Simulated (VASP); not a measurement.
# Cr (Fd-3m) in VASP: a series of runs, part 2 of 2

VASP 6.6.1.

## (3) Single point, r2SCAN

This run uses another cell than the first one, of 16.00 Å³/atom.

Contents of POSCAR:

```
Cr
1.0
    0.0000000000      2.5198107137      2.5198107137
    2.5198107137      0.0000000000      2.5198107137
    2.5198107137      2.5198107137      0.0000000000
Cr
2
Direct
    0.0000000000      0.0000000000      0.0000000000
    0.2500000000      0.2500000000      0.2500000000
```

Contents of INCAR.step1:

```
SYSTEM = Cr
PREC = Accurate
ENCUT = 770
ISMEAR = 0
SIGMA = 0.1
LREAL = .False.
LASPH = .True.
NELM = 120
NBANDS = 21
GGA = PE
ALGO = Normal
EDIFF = 1E-5
LWAVE = .True.
LCHARG = .False.
GGA_COMPAT = .False.
```

Contents of INCAR.step2:

```
SYSTEM = Cr
PREC = Accurate
ENCUT = 770
EDIFF = 1E-6
ISMEAR = 0
SIGMA = 0.1
LREAL = .False.
LASPH = .True.
NELM = 120
ALGO = Normal
ISIF = 2
LWAVE = .False.
LCHARG = .False.
METAGGA = R2SCAN
LMIXTAU = .True.
NBANDS = 21
ISTART = 1
GGA_COMPAT = .False.
```

Contents of KPOINTS:

```
Automatic mesh
0
Gamma
  18 18 18
  0 0 0
```

Potentials or basis: VASP PAW PBE potentials, release 64 (Cr_sv).

Command:

```sh
$ cat potpaw_PBE.64/Cr_sv/POTCAR > POTCAR
$ cp INCAR.step1 INCAR
$ mpirun -np 1 vasp_std > vasp.out
$ cp INCAR.step2 INCAR
$ mpirun -np 1 vasp_std > vasp.out
```

OUTCAR:

```text
SYSTEM = Cr
   PREC = Accurate
   ENCUT = 770
   EDIFF = 1E-6
   ISMEAR = 0
   LREAL = .False.
   LASPH = .True.
   NELM = 120
   ISIF = 2
   METAGGA = R2SCAN
   ISTART = 1

 ion  position               nearest neighbor table
   1  0.000  0.000  0.000-   2 2.18   2 2.18   2 2.18   2 2.18
   2  0.250  0.250  0.250-   1 2.18   1 2.18   1 2.18   1 2.18

  LATTYP: Found a face centered cubic cell.
 ALAT       =     5.0396214274

  Lattice vectors:

 A1 = (   0.0000000000,   2.5198107137,   2.5198107137)
 A2 = (   2.5198107137,   0.0000000000,   2.5198107137)
 A3 = (   2.5198107137,   2.5198107137,   0.0000000000)

Analysis of symmetry for initial positions (statically):
=====================================================================
 Subroutine PRICEL returns:
 Original cell was already a primitive cell.

 Routine SETGRP: Setting up the symmetry group for a
 face centered cubic supercell.

 Subroutine GETGRP returns: Found 48 space group operations
 (whereof 24 operations were pure point group operations)
 out of a pool of 48 trial point group operations.

The static configuration has the point symmetry T_d .
 The point group associated with its full space group is O_h .

Analysis of symmetry for dynamics (positions and initial velocities):
=====================================================================
 Subroutine PRICEL returns:
 Original cell was already a primitive cell.

 Routine SETGRP: Setting up the symmetry group for a
 face centered cubic supercell.

 Subroutine GETGRP returns: Found 48 space group operations
 (whereof 24 operations were pure point group operations)
 out of a pool of 48 trial point group operations.

The dynamic configuration has the point symmetry T_d .
 The point group associated with its full space group is O_h .

 Subroutine INISYM returns: Found 48 space group operations
 (whereof 24 operations are pure point group operations),
 and found     1 'primitive' translations

----------------------------------------------------------------------------------------

                                     Primitive cell

  volume of cell :      31.9988

  direct lattice vectors                    reciprocal lattice vectors
     0.000000000  2.519810714  2.519810714    -0.198427603  0.198427603  0.198427603
     2.519810714  0.000000000  2.519810714     0.198427603 -0.198427603  0.198427603
     2.519810714  2.519810714  0.000000000     0.198427603  0.198427603 -0.198427603

  length of vectors
     3.563550486  3.563550486  3.563550486     0.343686690  0.343686690  0.343686690

  position of ions in fractional coordinates (direct lattice)
     0.000000000  0.000000000  0.000000000
     0.250000000  0.250000000  0.250000000

  ion indices of the primitive-cell ions
   primitive index   ion index
                 1           1
                 2           2

----------------------------------------------------------------------------------------

 KPOINTS: Automatic mesh

Automatic generation of k-mesh.
 Grid dimensions read from file:
 generate k-points for:   18   18   18

 Generating k-lattice:

  Cartesian coordinates                     Fractional coordinates (reciprocal lattice)
    -0.011023756  0.011023756  0.011023756     0.055555556  0.000000000  0.000000000
     0.011023756 -0.011023756  0.011023756     0.000000000  0.055555556  0.000000000
     0.011023756  0.011023756 -0.011023756     0.000000000  0.000000000  0.055555556

  Length of vectors
     0.019093705  0.019093705  0.019093705

  Shift w.r.t. Gamma in fractional coordinates (k-lattice)
     0.000000000  0.000000000  0.000000000

 Subroutine IBZKPT returns following result:
 ===========================================

 Found    195 irreducible k-points:

 Following reciprocal coordinates:
            Coordinates               Weight
  0.000000  0.000000  0.000000      1.000000
  0.055556  0.000000  0.000000      8.000000
  0.111111  0.000000  0.000000      8.000000
  0.166667  0.000000  0.000000      8.000000
  0.222222  0.000000  0.000000      8.000000
  0.277778  0.000000  0.000000      8.000000
[... 16 lines left out ...]
 -0.277778  0.055556  0.000000     24.000000
 -0.222222  0.055556  0.000000     24.000000
 [... further k-points ...]
   k-points           NKPTS =    195   k-points in BZ     NKDIM =    195   number of bands    NBANDS=     21
   number of dos      NEDOS =    301   number of ions     NIONS =      2
   total plane-waves  NPLWV =  32768
   dimension x,y,z NGX =    32 NGY =   32 NGZ =   32
   dimension x,y,z NGXF=    64 NGYF=   64 NGZF=   64
   ions per type =               2
   NGX,Y,Z   is equivalent  to a cutoff of  14.93, 14.93, 14.93 a.u.
   NGXF,Y,Z  is equivalent  to a cutoff of  29.86, 29.86, 29.86 a.u.
 SYSTEM =  Cr
   PREC   = accura    normal or accurate (medium, high low for compatibility)
   ISTART =      1    job   : 0-new  1-cont  2-samecut
   ICHARG =      0    charge: 1-file 2-atom 10-const
   ISPIN  =      1    spin polarized calculation?
   LNONCOLLINEAR =      F non collinear calculations
   LSORBIT =      F    spin-orbit coupling
   LASPH  =      T    aspherical Exc in radial PAW
   ENCUT  =  770.0 eV  56.59 Ry    7.52 a.u.   8.06  8.06  8.06*2*pi/ulx,y,z
   NELM   =    120;   NELMIN=  2; NELMDL=  0     # of ELM steps
   EDIFF  = 0.1E-05   stopping-criterion for ELM
   LREAL  =      F    real-space projection
[... 7 lines left out ...]
   TEBEG  =    0.0;   TEEND  =   0.0 temperature during run
   PSTRESS=    0.0 pullay stress
   NELECT =      28.0000    total number of electrons
   NUPDOWN=      -1.0000    fix difference up-down
   EMIN   =  10.00;   EMAX   =-10.00  energy-range for DOS
   EFERMI =   0.00;   METHOD = LEGACY
   ISMEAR =     0;   SIGMA  =   0.10  broadening in eV -4-tet -1-fermi 0-gaus
   EFERMI_NEDOS =   21; number of points for ismear=-14 and -15
   IALGO  =     38    algorithm
   IMIX   =      4    mixing-type and parameters
     AMIX     =   0.40;   BMIX     =  1.00
     AMIX_MAG =   1.60;   BMIX_MAG =  1.00
  volume/ion in A,a.u.               =      16.00       107.97
  Fermi-wavevector in a.u.,A,eV,Ry     =   1.565848  2.959024 33.359850  2.451880
  Thomas-Fermi vector in A             =   2.668263
   LORBIT       =      0    0 simple, 1 ext, 2 COOP (PROOUT), +10 PAW based schemes
   METAGGA = R2SCAN    functional components
   LHFCALC =     F    Hartree Fock is set to
   AEXX    =    0.0000 exact exchange contribution
   IVDW    =     0    specifies the selected vdW correction
   LEPSILON=     F    determine dielectric tensor
   LRPA    =     F    only Hartree local field effects (RPA)
 non-spin polarized calculation
 Gauss-broadening in eV      SIGMA  =   0.10
  energy-cutoff  :      770.00
  volume of cell :       32.00
 maximum number of plane-waves:      1588
   NGX = 17   NGY = 17   NGZ = 17

 number of electron      28.0000011 magnetization

 Free energy of the ion-electron system (eV)
  ---------------------------------------------------
  ext. energy  EPLUGINS =         0.00000000
  ---------------------------------------------------
  free energy    TOTEN  =       -25.00767998 eV

  energy without entropy =      -24.98830422  energy(sigma->0) =      -24.99799210

 E-fermi :   8.7000     XC(G=0): -12.3569

 val. band max:        8.6991883880   @ k =  -0.3889   0.4444   0.0556
 cond. band min:       8.7050860622   @ k =  -0.3889   0.2778   0.0000
 fundamental gap:      0.0058976742
 Fermi energy:         8.7000008290

 k-point     1 :       0.0000    0.0000    0.0000
  band No.  band energies     occupation
      1     -65.2211      2.00000
      2     -64.5447      2.00000
      3     -35.5737      2.00000
      4     -35.5737      2.00000
      5     -35.5737      2.00000
      6     -34.6504      2.00000
[... 13 lines left out ...]
     20      23.5616      0.00000
     21      23.5616      0.00000

 k-point     2 :       0.0556    0.0000    0.0000
  band No.  band energies     occupation
      1     -65.2173      2.00000
      2     -64.5486      2.00000
      3     -35.5775      2.00000
      4     -35.5775      2.00000
      5     -35.5737      2.00000
      6     -34.6510      2.00000
[... 520 lines left out ...]
 k-point    24 :      -0.2222    0.0556    0.0000
  band No.  band energies     occupation
      1     -65.1529      2.00000
      2     -64.6156      2.00000
      3     -35.6507      2.00000
      4     -35.6238      2.00000
      5     -35.5594      2.00000
      6     -34.6717      2.00000
[... 13 lines left out ...]
     20      17.3044      0.00000
     21      20.4817      0.00000

 [... further k-points ...]

------------------------ aborting loop because EDIFF is reached ----------------------------------------

  FORCE on cell =-STRESS in cart. coord.  units (eV):
  Direction    XX          YY          ZZ          XY          YZ          ZX
  --------------------------------------------------------------------------------------
  -------------------------------------------------------------------------------------
  Total       -0.0054560     -0.0054560     -0.0054560      0.0000000     -0.0000000      0.0000000
  in kB       -0.2731832     -0.2731832     -0.2731832      0.0000000     -0.0000000      0.0000000
  external PRESSURE =      -0.2731832 kB  Pullay stress =       0.0000000 kB

 VOLUME and BASIS-vectors are now :
 -----------------------------------------------------------------------------
  energy-cutoff  :      770.00
  volume of cell :       32.00
      direct lattice vectors                 reciprocal lattice vectors
     0.000000000  2.519810714  2.519810714    -0.198427603  0.198427603  0.198427603
     2.519810714  0.000000000  2.519810714     0.198427603 -0.198427603  0.198427603
     2.519810714  2.519810714  0.000000000     0.198427603  0.198427603 -0.198427603

 POSITION                                       TOTAL-FORCE (eV/Angst)
 -----------------------------------------------------------------------------------
      0.00000      0.00000      0.00000         0.000000     -0.000000     -0.000000
      1.25991      1.25991      1.25991        -0.000000      0.000000      0.000000
 -----------------------------------------------------------------------------------
    total drift:                               -0.000000      0.000000      0.000000

  FREE ENERGIE OF THE ION-ELECTRON SYSTEM (eV)
  ---------------------------------------------------
  free  energy   TOTEN  =       -25.0076799814 eV

  energy  without entropy=      -24.9883042191  energy(sigma->0) =      -24.99799210
```

Run time: 8 min. Hardware: 1 thread of Intel Xeon Platinum 8488C (Sapphire Rapids), shared host; peak memory 0.32 GiB.

Results:

| Item | Value |
| --- | --- |
| Free energy | -25.0077 eV |
| Pressure | 0.0 GPa |
| Band gap on the k mesh | zero (bands 14 and 15 overlap by 0.72 eV) |

Caveat: the PAW data sets were made with another functional, which shifts forces and pressure a little; the run has no spin polarisation.

The gap in the log of VASP goes by the Fermi energy; the results here count the filled bands.